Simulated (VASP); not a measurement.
Here is a VASP 6.6.1 calculation.

File INCAR:

```
PREC = Accurate
ENCUT = 500
EDIFF = 1E-6
ISMEAR = 0
SIGMA = 0.05
LREAL = F
LASPH = T
NELM = 120
ALGO = Normal
ISIF = 2
LWAVE = F
LCHARG = F
GGA = PE
NBANDS = 15
GGA_COMPAT = F
```

Contents of KPOINTS:

```
Automatic mesh
0
Gamma
  6 6 6
```

POSCAR

```
CsI
1.0
    0.0000000000      3.6991594336      3.6991594336
    3.6991594336      0.0000000000      3.6991594336
    3.6991594336      3.6991594336      0.0000000000
Cs I
1 1
Direct
    0.0000000000      0.0000000000      0.0000000000
    0.5000000000      0.5000000000      0.5000000000
```

Potentials or basis: VASP PAW PBE potentials, release 64 (Cs_sv, I).

The run is started by

```console
$ cat potpaw_PBE.64/Cs_sv/POTCAR potpaw_PBE.64/I/POTCAR > POTCAR
$ mpirun -np 1 vasp_std > vasp.out
```

(1) What does it give for the band gap on the k mesh?

(2) What does it give for the pressure?

Results:

(1) 4.24 eV (least direct gap 4.26 eV).

(2) 2.4 GPa.

Caveat: spin-orbit coupling is left out, which moves the levels of the heavy elements.

The PBE single point behind this (2 atoms in its input) needed 17 s (wall time) on one MPI rank of Intel Xeon 8259CL. The host was shared with other jobs.
